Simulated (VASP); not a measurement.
# PbS (Pm-3m) in VASP: notebook, part 2 of 3

VASP 6.6.1. The steps go on from the part before.

## 3. Relaxation of cell and atoms, PBEsol+D3(BJ)

File INCAR:

```
SYSTEM = PbS
ALGO = Normal
EDIFF = 1E-7
EDIFFG = -0.01
ENCUT = 600
GGA = PS
IBRION = 2
ISIF = 3
ISMEAR = -1
IVDW = 12
LASPH = .True.
LCHARG = .False.
LREAL = .False.
LWAVE = .False.
NELM = 60
NSW = 60
PREC = Accurate
SIGMA = 0.05
```

File KPOINTS:

```
k-points
0
Gamma
  7 7 7
  0 0 0
```

File POSCAR:

```
PbS
1.0
    3.6536590000      0.0000000000      0.0000000000
    0.0000000000      3.6536590000      0.0000000000
    0.0000000000      0.0000000000      3.6536590000
Pb S
1 1
Direct
    0.0000000000      0.0000000000      0.0000000000
    0.5000000000      0.5000000000      0.5000000000
```

Potentials or basis: VASP PAW PBE potentials, release 64 (Pb_d, S).

Command:

```bash
$ cat potpaw_PBE.64/Pb_d/POTCAR potpaw_PBE.64/S/POTCAR > POTCAR
$ mpirun -np 1 vasp_std > vasp.out
```

OUTCAR:

```text
SYSTEM = PbS
   EDIFF = 1E-7
   EDIFFG = -0.01
   ENCUT = 600
   GGA = PS
   IBRION = 2
   ISIF = 3
   ISMEAR = -1
   IVDW = 12
   LASPH = .True.
   LREAL = .False.
   NELM = 60
   NSW = 60
   PREC = Accurate
 IVDW          = 12

 ion  position               nearest neighbor table
   1  0.000  0.000  0.000-   2 3.16   2 3.16   2 3.16   2 3.16   2 3.16   2 3.16   2 3.16   2 3.16

   2  0.500  0.500  0.500-   1 3.16   1 3.16   1 3.16   1 3.16   1 3.16   1 3.16   1 3.16   1 3.16

  LATTYP: Found a simple cubic cell.
 ALAT       =     3.6536590000

  Lattice vectors:

 A1 = (   3.6536590000,   0.0000000000,   0.0000000000)
 A2 = (   0.0000000000,   3.6536590000,   0.0000000000)
 A3 = (   0.0000000000,   0.0000000000,   3.6536590000)

Analysis of symmetry for initial positions (statically):
=====================================================================
 Subroutine PRICEL returns:
 Original cell was already a primitive cell.

 Routine SETGRP: Setting up the symmetry group for a
 simple cubic supercell.

 Subroutine GETGRP returns: Found 48 space group operations
 (whereof 48 operations were pure point group operations)
 out of a pool of 48 trial point group operations.

The static configuration has the point symmetry O_h .

Analysis of symmetry for dynamics (positions and initial velocities):
=====================================================================
 Subroutine PRICEL returns:
 Original cell was already a primitive cell.

 Routine SETGRP: Setting up the symmetry group for a
 simple cubic supercell.

 Subroutine GETGRP returns: Found 48 space group operations
 (whereof 48 operations were pure point group operations)
 out of a pool of 48 trial point group operations.

The dynamic configuration has the point symmetry O_h .

 Subroutine INISYM returns: Found 48 space group operations
 (whereof 48 operations are pure point group operations),
 and found     1 'primitive' translations

----------------------------------------------------------------------------------------

                                     Primitive cell

  volume of cell :      48.7735

[... 87 lines left out ...]
   IBRION =      2    ionic relax: 0-MD 1-quasi-New 2-CG
   NFREE  =      1    steps in history (QN), initial steepest desc. (CG)
   ISIF   =      3    stress and relaxation
   ISYM   =      2    0-nonsym 1-usesym 2-fastsym
   POTIM  = 0.5000    time-step for ionic-motion
   TEBEG  =    0.0;   TEEND  =   0.0 temperature during run
   PSTRESS=    0.0 pullay stress
   NELECT =      20.0000    total number of electrons
   NUPDOWN=      -1.0000    fix difference up-down
   EMIN   =  10.00;   EMAX   =-10.00  energy-range for DOS
   EFERMI =   0.00;   METHOD = LEGACY
   ISMEAR =    -1;   SIGMA  =   0.05  broadening in eV -4-tet -1-fermi 0-gaus
   EFERMI_NEDOS =   21; number of points for ismear=-14 and -15
   IALGO  =     38    algorithm
   IMIX   =      4    mixing-type and parameters
     AMIX     =   0.40;   BMIX     =  1.00
     AMIX_MAG =   1.60;   BMIX_MAG =  1.00
  volume/ion in A,a.u.               =      24.39       164.57
  Fermi-wavevector in a.u.,A,eV,Ry     =   1.216252  2.298383 20.126668  1.479268
  Thomas-Fermi vector in A             =   2.351612
   LORBIT       =      0    0 simple, 1 ext, 2 COOP (PROOUT), +10 PAW based schemes
   GGA     = PS    functional components
   LHFCALC =     F    Hartree Fock is set to
   AEXX    =    0.0000 exact exchange contribution
   IVDW    =    12    specifies the selected vdW correction
   LEPSILON=     F    determine dielectric tensor
   LRPA    =     F    only Hartree local field effects (RPA)
 conjugate gradient relaxation of ions
 non-spin polarized calculation
  energy-cutoff  :      600.00
  volume of cell :       48.77
 maximum number of plane-waves:      1647
 NGX is ok and might be reduce to    30
   NGX = 15   NGY = 15   NGZ = 15

--------------------------------------- Ionic step        1  -------------------------------------------

 number of electron      19.9999998 magnetization

 Free energy of the ion-electron system (eV)
  ---------------------------------------------------
  ext. energy  EPLUGINS =         0.00000000
  ---------------------------------------------------
  free energy    TOTEN  =        -8.98814660 eV

  energy without entropy =       -8.97872275  energy(sigma->0) =       -8.98343468

------------------------ aborting loop because EDIFF is reached ----------------------------------------

 Edisp (eV)   -0.70150

 E8    (eV) :    -0.4731
[... 71 lines left out ...]
--------------------------------------- Ionic step        3  -------------------------------------------

 number of electron      19.9999995 magnetization

 Free energy of the ion-electron system (eV)
  ---------------------------------------------------
  ext. energy  EPLUGINS =         0.00000000
  ---------------------------------------------------
  free energy    TOTEN  =        -9.00828694 eV

  energy without entropy =       -9.00110186  energy(sigma->0) =       -9.00469440

 E-fermi :   7.2438     XC(G=0): -10.8827

 val. band max:        7.1972443048   @ k =   0.1429   0.1429   0.1429
 cond. band min:       7.2525254256   @ k =   0.2857   0.1429   0.1429
 fundamental gap:      0.0552811208
 Fermi energy:         7.2438227603

 k-point     1 :       0.0000    0.0000    0.0000
  band No.  band energies     occupation
      1      -9.5450      2.00000
      2      -9.5450      2.00000
      3      -9.2515      2.00000
      4      -9.2515      2.00000
      5      -9.2515      2.00000
      6      -6.6936      2.00000
      7       0.8664      2.00000
      8       5.3576      2.00000
      9       5.3576      2.00000
     10       5.3576      2.00000
     11      12.5242      0.00000
     12      12.5242      0.00000
     13      14.6050      0.00000
     14      14.6050      0.00000
[... 354 lines left out ...]
  FREE ENERGIE OF THE ION-ELECTRON SYSTEM (eV)
  ---------------------------------------------------
  free  energy   TOTEN  =        -9.7938962285 eV

  energy  without entropy=       -9.7867111406  energy(sigma->0) =       -9.79030368

 reached required accuracy - stopping structural energy minimisation
```

OSZICAR:

```text
N       E                     dE             d eps       ncg     rms          rms(c)
DAV:   1     0.162511574362E+03    0.16251E+03   -0.10712E+04   560   0.173E+03
DAV:   2     0.448427058702E+01   -0.15803E+03   -0.15501E+03   584   0.375E+02
DAV:   3    -0.923229943623E+01   -0.13717E+02   -0.13177E+02   740   0.109E+02
[... 30 lines left out ...]
DAV:   5    -0.900828728863E+01   -0.39563E-05   -0.15074E-04   682   0.169E-01    0.241E-02
DAV:   6    -0.900828583458E+01    0.14541E-05   -0.94744E-06   712   0.394E-02    0.519E-03
DAV:   7    -0.900828640248E+01   -0.56790E-06   -0.62198E-07   632   0.575E-03    0.168E-03
DAV:   8    -0.900828686870E+01   -0.46622E-06   -0.14933E-07   608   0.335E-03    0.583E-04
DAV:   9    -0.900828694365E+01   -0.74955E-07   -0.10682E-08   328   0.189E-03
   3 F= -.97938962E+01 E0= -.97903037E+01  d E =-.104247E+00
```

Run time: 18 s. Hardware: 1 thread of Intel Xeon 6975P-C (Granite Rapids), shared host; peak memory 0.19 GiB.

What came out:

- Free energy: -9.7939 eV
- Relaxed volume: 21.89 Å³/atom
- Relaxed cell: a = 3.524 Å, b = 3.524 Å, c = 3.524 Å, α = 90.00°, β = 90.00°, γ = 90.00°
- Space group after relaxing (to 0.05 Å): Pm-3m (No. 221)
- Energy gained by relaxing: 52.1 meV/atom
- Ionic steps: 3
- Pressure after relaxing: 0.0 GPa
- Band gap on the k mesh: zero (band 10 reaches 7.25 eV, above the bottom of band 11 at 6.94 eV)
- Dispersion energy per atom: -0.393 eV

The path:
| step | energy change (eV) | largest force (eV/Å) | pressure (GPa) | volume (Å³) |
| --- | --- | --- | --- | --- |
| 1 | 0.0000 | 0.0000 | -5.91 | 48.77 |
| 2 | -0.0975 | 0.0000 | 2.02 | 42.70 |
| 3 | -0.1042 | 0.0000 | 0.03 | 43.78 |

Final structure:
```
Pb S
1.0
     3.52441    0.00000    0.00000
     0.00000    3.52441    0.00000
     0.00000    0.00000    3.52441
Pb S
1 1
Cartesian
  0.0000 0.0000 0.0000
  1.7622 1.7622 1.7622
```

Caveat: the PAW data sets were made with another functional, which shifts forces and pressure a little; spin-orbit coupling is left out, which moves the levels of the heavy elements; pairwise dispersion overbinds metals, which lowers pressure and volume.

## 4. Relaxation of cell and atoms, PBEsol+D4

File INCAR:

```
SYSTEM = PbS
ALGO = Normal
EDIFF = 1E-7
EDIFFG = -0.01
ENCUT = 600
GGA = PS
IBRION = 2
ISIF = 3
ISMEAR = -1
IVDW = 13
LASPH = .TRUE.
LCHARG = .FALSE.
LREAL = .FALSE.
LWAVE = .FALSE.
NELM = 60
NSW = 60
PREC = Accurate
SIGMA = 0.05
```

File KPOINTS:

```
k-points
0
G
  7 7 7
  0 0 0
```

POSCAR is that of step 3.

Command:

```bash
$ cat potpaw_PBE.64/Pb_d/POTCAR potpaw_PBE.64/S/POTCAR > POTCAR
$ mpirun -np 1 vasp_std > vasp.out
```

Wall time 19 s (1 thread of Intel Xeon 6975P-C (Granite Rapids), shared host); peak memory 0.18 GiB.

The run converged. Its results:

```
Free energy                            : -9.5238 eV
Relaxed volume                         : 22.28 Å³/atom
Relaxed cell                           : a = 3.545 Å, b = 3.545 Å, c = 3.545 Å, α = 90.00°, β = 90.00°, γ = 90.00°
Space group after relaxing (to 0.05 Å) : Pm-3m (No. 221)
Energy gained by relaxing              : 35.7 meV/atom
Ionic steps                            : 3
Pressure after relaxing                : 0.0 GPa
Band gap on the k mesh                 : zero (band 10 reaches 7.00 eV, above the bottom of band 11 at 6.76 eV)
Dispersion energy per atom             : -0.252 eV
```

Step by step:
```tsv
step	energy change (eV)	largest force (eV/Å)	pressure (GPa)	volume (Å³)
1	0.0000	0.0000	-4.88	48.77
2	-0.0677	0.0000	1.43	43.72
3	-0.0714	0.0000	0.01	44.55
```

Final structure:
```xyz
2
Lattice="3.5451 0.0000 0.0000 0.0000 3.5451 0.0000 0.0000 0.0000 3.5451" Properties=species:S:1:pos:R:3 pbc="T T T"
Pb    0.0000    0.0000    0.0000
S     1.7725    1.7725    1.7725
```

Levels at points of the mesh, in eV from the Fermi level:
| k point | band 7 | band 8 | band 9 | band 10 | band 11 | band 12 | band 13 | band 14 |
| --- | --- | --- | --- | --- | --- | --- | --- | --- |
| (0.00, 0.00, 0.00) | -6.41 | -1.81 | -1.81 | -1.81 | 5.33 | 5.33 | 7.24 | 7.24 |

Caveat: the PAW data sets were made with another functional, which shifts forces and pressure a little; spin-orbit coupling is left out, which moves the levels of the heavy elements; pairwise dispersion overbinds metals, which lowers pressure and volume.

(Part 2 of 3 ends here.)
